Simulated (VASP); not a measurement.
# Re (Im-3m) in VASP: notebook

Runs on Re. Level: LDA. Tasks: relaxation of cell and atoms, single point.

Program: VASP 6.6.1. These are calculated values, not measurements. Logs are shortened: lines on timing, memory, paths and dates and some standing lists are left out, and cuts for length are marked.

## (1) The cell of the first run

It takes space group Im-3m (No. 229, cubic). The conventional cell has a = 3.069 Å, b = 3.069 Å, c = 3.069 Å, α = 90.00°, β = 90.00°, γ = 90.00°. Within 3.5 Å of Re (site symmetry m-3m) lie 14 Re at 2.66 to 3.07 Å.

This isn't the form of Re at room conditions, which is hcp.

## (2) Relaxation of cell and atoms, LDA

INCAR

```
SYSTEM = Re
  ALGO = Normal
  EDIFF = 1E-7
  EDIFFG = -0.001
  ENCUT = 600
  GGA_COMPAT = .False.
  IBRION = 2
  ISIF = 3
  ISMEAR = -1
  LASPH = .True.
  LCHARG = .False.
  LREAL = .False.
  LWAVE = .False.
  NELM = 120
  NELMIN = 4
  NSW = 80
  PREC = Accurate
  SIGMA = 0.15
```

KPOINTS

```
k-points
0
Gamma
  16 16 16
  0 0 0
```

POSCAR

```
Re
1.0
   -1.5344824217      1.5344824217      1.5344824217
    1.5344824217     -1.5344824217      1.5344824217
    1.5344824217      1.5344824217     -1.5344824217
Re
1
Direct
    0.0000000000      0.0000000000      0.0000000000
```

Potentials or basis: VASP PAW LDA potentials, release 64 (Re).

The run is started by

```sh
cat potpaw_LDA.64/Re/POTCAR > POTCAR
mpirun -np 1 vasp_std > vasp.out
```

OUTCAR:

```text
SYSTEM = Re
   EDIFF = 1E-7
   EDIFFG = -0.001
   ENCUT = 600
   IBRION = 2
   ISIF = 3
   ISMEAR = -1
   LASPH = .True.
   LREAL = .False.
   NELM = 120
   NELMIN = 4
   NSW = 80
   PREC = Accurate

 ion  position               nearest neighbor table
   1  0.000  0.000  0.000-

  LATTYP: Found a body centered cubic cell.
 ALAT       =     3.0689648434

  Lattice vectors:

 A1 = (  -1.5344824217,   1.5344824217,   1.5344824217)
 A2 = (   1.5344824217,  -1.5344824217,   1.5344824217)
 A3 = (   1.5344824217,   1.5344824217,  -1.5344824217)

Analysis of symmetry for initial positions (statically):
=====================================================================
 Subroutine PRICEL returns:
 Original cell was already a primitive cell.

 Routine SETGRP: Setting up the symmetry group for a
 body centered cubic supercell.

 Subroutine GETGRP returns: Found 48 space group operations
 (whereof 48 operations were pure point group operations)
 out of a pool of 48 trial point group operations.

The static configuration has the point symmetry O_h .

Analysis of symmetry for dynamics (positions and initial velocities):
=====================================================================
 Subroutine PRICEL returns:
 Original cell was already a primitive cell.

 Routine SETGRP: Setting up the symmetry group for a
 body centered cubic supercell.

 Subroutine GETGRP returns: Found 48 space group operations
 (whereof 48 operations were pure point group operations)
 out of a pool of 48 trial point group operations.

The dynamic configuration has the point symmetry O_h .

 Subroutine INISYM returns: Found 48 space group operations
 (whereof 48 operations are pure point group operations),
 and found     1 'primitive' translations

----------------------------------------------------------------------------------------

                                     Primitive cell

  volume of cell :      14.4526

  direct lattice vectors                    reciprocal lattice vectors
    -1.534482422  1.534482422  1.534482422     0.000000000  0.325842768  0.325842768
     1.534482422 -1.534482422  1.534482422     0.325842768  0.000000000  0.325842768
     1.534482422  1.534482422 -1.534482422     0.325842768  0.325842768  0.000000000

  length of vectors
     2.657801518  2.657801518  2.657801518     0.460811262  0.460811262  0.460811262

  position of ions in fractional coordinates (direct lattice)
     0.000000000  0.000000000  0.000000000

  ion indices of the primitive-cell ions
   primitive index   ion index
                 1           1

----------------------------------------------------------------------------------------

 KPOINTS: k-points

Automatic generation of k-mesh.
 Grid dimensions read from file:
 generate k-points for:   16   16   16

 Generating k-lattice:

  Cartesian coordinates                     Fractional coordinates (reciprocal lattice)
     0.000000000  0.020365173  0.020365173     0.062500000  0.000000000  0.000000000
     0.020365173  0.000000000  0.020365173     0.000000000  0.062500000  0.000000000
     0.020365173  0.020365173  0.000000000     0.000000000  0.000000000  0.062500000

  Length of vectors
     0.028800704  0.028800704  0.028800704

  Shift w.r.t. Gamma in fractional coordinates (k-lattice)
     0.000000000  0.000000000  0.000000000

 Subroutine IBZKPT returns following result:
 ===========================================

 Found    145 irreducible k-points:

 Following reciprocal coordinates:
            Coordinates               Weight
  0.000000  0.000000  0.000000      1.000000
  0.062500  0.000000  0.000000     12.000000
  0.125000  0.000000  0.000000     12.000000
  0.187500  0.000000  0.000000     12.000000
  0.250000  0.000000  0.000000     12.000000
  0.312500  0.000000  0.000000     12.000000
[... 16 lines left out ...]
  0.187500  0.187500  0.000000     24.000000
  0.250000  0.187500  0.000000     48.000000
 [... further k-points ...]
   k-points           NKPTS =    145   k-points in BZ     NKDIM =    145   number of bands    NBANDS=      7
   number of dos      NEDOS =    301   number of ions     NIONS =      1
   total plane-waves  NPLWV =  13824
   dimension x,y,z NGX =    24 NGY =   24 NGZ =   24
   dimension x,y,z NGXF=    48 NGYF=   48 NGZF=   48
   ions per type =               1
   NGX,Y,Z   is equivalent  to a cutoff of  15.01, 15.01, 15.01 a.u.
   NGXF,Y,Z  is equivalent  to a cutoff of  30.02, 30.02, 30.02 a.u.
 SYSTEM =  Re
   PREC   = accura    normal or accurate (medium, high low for compatibility)
   ISTART =      0    job   : 0-new  1-cont  2-samecut
   ICHARG =      2    charge: 1-file 2-atom 10-const
   ISPIN  =      1    spin polarized calculation?
   LNONCOLLINEAR =      F non collinear calculations
   LSORBIT =      F    spin-orbit coupling
   LASPH  =      T    aspherical Exc in radial PAW
   ENCUT  =  600.0 eV  44.10 Ry    6.64 a.u.   5.31  5.31  5.31*2*pi/ulx,y,z
   NELM   =    120;   NELMIN=  4; NELMDL= -5     # of ELM steps
   EDIFF  = 0.1E-06   stopping-criterion for ELM
   LREAL  =      F    real-space projection
   EDIFFG = -.1E-02   stopping-criterion for IOM
   NSW    =     80    number of steps for IOM
   IBRION =      2    ionic relax: 0-MD 1-quasi-New 2-CG
   NFREE  =      1    steps in history (QN), initial steepest desc. (CG)
   ISIF   =      3    stress and relaxation
   ISYM   =      2    0-nonsym 1-usesym 2-fastsym
   POTIM  = 0.5000    time-step for ionic-motion
   TEBEG  =    0.0;   TEEND  =   0.0 temperature during run
   PSTRESS=    0.0 pullay stress
   NELECT =       7.0000    total number of electrons
   NUPDOWN=      -1.0000    fix difference up-down
   EMIN   =  10.00;   EMAX   =-10.00  energy-range for DOS
   EFERMI =   0.00;   METHOD = LEGACY
   ISMEAR =    -1;   SIGMA  =   0.15  broadening in eV -4-tet -1-fermi 0-gaus
   EFERMI_NEDOS =   21; number of points for ismear=-14 and -15
   IALGO  =     38    algorithm
   IMIX   =      4    mixing-type and parameters
     AMIX     =   0.40;   BMIX     =  1.00
     AMIX_MAG =   1.60;   BMIX_MAG =  1.00
  volume/ion in A,a.u.               =      14.45        97.53
  Fermi-wavevector in a.u.,A,eV,Ry     =   1.285658  2.429542 22.489309  1.652918
  Thomas-Fermi vector in A             =   2.417780
   LORBIT       =      0    0 simple, 1 ext, 2 COOP (PROOUT), +10 PAW based schemes
   GGA     = CA    functional components
   LHFCALC =     F    Hartree Fock is set to
   AEXX    =    0.0000 exact exchange contribution
   IVDW    =     0    specifies the selected vdW correction
   LEPSILON=     F    determine dielectric tensor
   LRPA    =     F    only Hartree local field effects (RPA)
 conjugate gradient relaxation of ions
 non-spin polarized calculation
  energy-cutoff  :      600.00
  volume of cell :       14.45
 maximum number of plane-waves:       496
 NGX is ok and might be reduce to    24

--------------------------------------- Ionic step        1  -------------------------------------------

 number of electron       7.0000001 magnetization

 Free energy of the ion-electron system (eV)
  ---------------------------------------------------
  ext. energy  EPLUGINS =         0.00000000
  ---------------------------------------------------
  free energy    TOTEN  =       -13.46296074 eV

  energy without entropy =      -13.38877908  energy(sigma->0) =      -13.42586991

------------------------ aborting loop because EDIFF is reached ----------------------------------------

  FORCE on cell =-STRESS in cart. coord.  units (eV):
  Direction    XX          YY          ZZ          XY          YZ          ZX
  --------------------------------------------------------------------------------------
  -------------------------------------------------------------------------------------
  Total        0.2222937      0.2222937      0.2222937     -0.0000000      0.0000000      0.0000000
  in kB       24.6429137     24.6429137     24.6429137     -0.0000000      0.0000000      0.0000000
  external PRESSURE =      24.6429137 kB  Pullay stress =       0.0000000 kB
[... 86 lines left out ...]
  FREE ENERGIE OF THE ION-ELECTRON SYSTEM (eV)
  ---------------------------------------------------
  free  energy   TOTEN  =       -13.4636390239 eV

  energy  without entropy=      -13.3888454385  energy(sigma->0) =      -13.42624223

[... ionic steps 4 to 12 ...]

--------------------------------------- Ionic step       13  -------------------------------------------

 number of electron       7.0000001 magnetization

------------------------ aborting loop because EDIFF is reached ----------------------------------------

  FORCE on cell =-STRESS in cart. coord.  units (eV):
  Direction    XX          YY          ZZ          XY          YZ          ZX
  --------------------------------------------------------------------------------------
  -------------------------------------------------------------------------------------
  Total        0.0016710      0.0016710      0.0016710     -0.0000000      0.0000000      0.0000000
  in kB        0.1841223      0.1841223      0.1841223     -0.0000000      0.0000000      0.0000000
  external PRESSURE =       0.1841223 kB  Pullay stress =       0.0000000 kB
[... 55 lines left out ...]
  energy  without entropy=      -13.3888537041  energy(sigma->0) =      -13.42624639

--------------------------------------- Ionic step       15  -------------------------------------------

 number of electron       7.0000001 magnetization

 Free energy of the ion-electron system (eV)
  ---------------------------------------------------
  ext. energy  EPLUGINS =         0.00000000
  ---------------------------------------------------
  free energy    TOTEN  =       -13.46363910 eV

  energy without entropy =      -13.38885112  energy(sigma->0) =      -13.42624511

 E-fermi :   8.8904     XC(G=0): -13.9091

 val. band max:        8.8808532133   @ k =  -0.3750   0.5000   0.0625
 cond. band min:       8.9146418508   @ k =   0.1250   0.0625   0.0000
 fundamental gap:      0.0337886375
 Fermi energy:         8.8904046122

 k-point     1 :       0.0000    0.0000    0.0000
  band No.  band energies     occupation
      1      -1.8688      2.00000
      2       6.1610      2.00000
      3       6.1610      2.00000
      4       6.1610      2.00000
      5       9.6689      0.01108
      6       9.6689      0.01108
      7      24.5611      0.00000
[... 221 lines left out ...]
 k-point    24 :       0.2500    0.1875    0.0000
  band No.  band energies     occupation
      1       2.3775      2.00000
      2       4.3977      2.00000
      3       5.3645      2.00000
      4       9.0261      0.57633
      5      10.4948      0.00005
      6      13.0117      0.00000
      7      21.3346      0.00000

 [... further k-points ...]

------------------------ aborting loop because EDIFF is reached ----------------------------------------

  FORCE on cell =-STRESS in cart. coord.  units (eV):
  Direction    XX          YY          ZZ          XY          YZ          ZX
  --------------------------------------------------------------------------------------
  -------------------------------------------------------------------------------------
  Total        0.0004793      0.0004793      0.0004793      0.0000000      0.0000000     -0.0000000
  in kB        0.0528085      0.0528085      0.0528085      0.0000000      0.0000000     -0.0000000
  external PRESSURE =       0.0528085 kB  Pullay stress =       0.0000000 kB
[... 16 lines left out ...]
  FREE ENERGIE OF THE ION-ELECTRON SYSTEM (eV)
  ---------------------------------------------------
  free  energy   TOTEN  =       -13.4636390971 eV

  energy  without entropy=      -13.3888511191  energy(sigma->0) =      -13.42624511

 reached required accuracy - stopping structural energy minimisation
```

Wall time 2 min (1 thread of AMD EPYC (Zen 3), shared host); peak memory 0.12 GiB.

Results:

```yaml
Free_energy: -13.4636 eV
Relaxed_volume: 14.54 Å³/atom
Relaxed_cell: a = 2.663 Å, b = 2.663 Å, c = 2.663 Å, α = 109.47°, β = 109.47°, γ = 109.47°
Space_group_after_relaxing_to_0.1_Å: Im-3m (No. 229)
Energy_gained_by_relaxing: 0.7 meV/atom
Ionic_steps: 15
Pressure_after_relaxing: 0.0 GPa
Band_gap_on_the_k_mesh: zero (an odd number of electrons rules out a gap without spin polarisation)
```

Step by step:
```
step  energy change (eV)  largest force (eV/Å)  pressure (GPa)  volume (Å³)
   1              0.0000                0.0000            2.46        14.45
   2              0.0112                0.0000           -9.73        14.92
   3             -0.0007                0.0000           -0.03        14.54
   4             -0.0007                0.0000            0.02        14.54
   5             -0.0007                0.0000            0.03        14.54
   6             -0.0007                0.0000            0.02        14.54
   7             -0.0007                0.0000            0.02        14.54
   8             -0.0007                0.0000            0.02        14.54
   9             -0.0007                0.0000            0.02        14.54
  10             -0.0007                0.0000            0.02        14.54
  11             -0.0007                0.0000            0.02        14.54
  12             -0.0007                0.0000            0.02        14.54
  13             -0.0007                0.0000            0.02        14.54
  14             -0.0007                0.0000            0.02        14.54
  15             -0.0007                0.0000            0.01        14.54
```

Final structure:
```cif
data_structure
_symmetry_space_group_name_H-M 'P 1'
_symmetry_Int_Tables_number 1
_cell_length_a 2.6632
_cell_length_b 2.6632
_cell_length_c 2.6632
_cell_angle_alpha 109.471
_cell_angle_beta 109.471
_cell_angle_gamma 109.471
_cell_volume 14.54
loop_
_atom_site_label
_atom_site_type_symbol
_atom_site_fract_x
_atom_site_fract_y
_atom_site_fract_z
_atom_site_occupancy
Re1 Re 0.00000 0.00000 0.00000 1
```

Levels at points of the mesh, in eV from the Fermi level:
| k point | band 1 | band 2 | band 3 | band 4 | band 5 | band 6 | band 7 |
| --- | --- | --- | --- | --- | --- | --- | --- |
| (0.00, 0.00, 0.00) | -10.76 | -2.73 | -2.73 | -2.73 | 0.78 | 0.78 | 15.67 |
| (0.50, 0.00, 0.00) | -7.58 | -5.04 | 0.17 | 0.68 | 1.58 | 4.67 | 10.34 |
| (0.50, 0.50, 0.50) | -7.25 | -7.25 | 3.70 | 3.70 | 3.70 | 8.21 | 8.21 |

Caveat: spin-orbit coupling is left out, which moves the levels of the heavy elements.

## (3) Single point, LDA

This run uses another cell than the first one, of 14.70 Å³/atom.

INCAR

```
PREC = Accurate
ENCUT = 600
EDIFF = 1E-6
ISMEAR = 0
SIGMA = 0.1
LREAL = F
LASPH = T
NELM = 120
ALGO = Normal
ISIF = 2
LWAVE = F
LCHARG = T
GGA = CA
LELF = T
LVHAR = T
NBANDS = 10
GGA_COMPAT = F
```

KPOINTS

```
Automatic mesh
0
Gamma
  8 8 8
```

POSCAR

```
Re
1.0
   -1.5431889841      1.5431889841      1.5431889841
    1.5431889841     -1.5431889841      1.5431889841
    1.5431889841      1.5431889841     -1.5431889841
Re
1
Direct
    0.0000000000      0.0000000000      0.0000000000
```

Potentials or basis: VASP PAW LDA potentials, release 64 (Re).

The run is started by

```sh
cat potpaw_LDA.64/Re/POTCAR > POTCAR
mpirun -np 1 vasp_std > vasp.out
```

Run time: 4.3 s. Hardware: 1 thread of Intel Xeon 8481C, shared host; peak memory 0.13 GiB.

Results (log left out):

| Item | Value |
| --- | --- |
| Free energy | -13.4411 eV |
| Pressure | -5.2 GPa |
| Band gap on the k mesh | zero (an odd number of electrons rules out a gap without spin polarisation) |

Levels at points of the mesh, in eV from the Fermi level:
```
           k point  band 1  band 2  band 3  band 4  band 5  band 6  band 7
(0.00, 0.00, 0.00)  -10.67   -2.67   -2.67   -2.67    0.78    0.78   15.65
(0.50, 0.00, 0.00)   -7.48   -4.95    0.15    0.68    1.56    4.61   10.19
(0.50, 0.50, 0.50)   -7.14   -7.14    3.66    3.66    3.66    8.14    8.14
```

Caveat: the cell stands under tension; spin-orbit coupling is left out, which moves the levels of the heavy elements.

(Part 1 of 3 ends here.)

The gap in the log of VASP goes by the Fermi energy; the results here count the filled bands.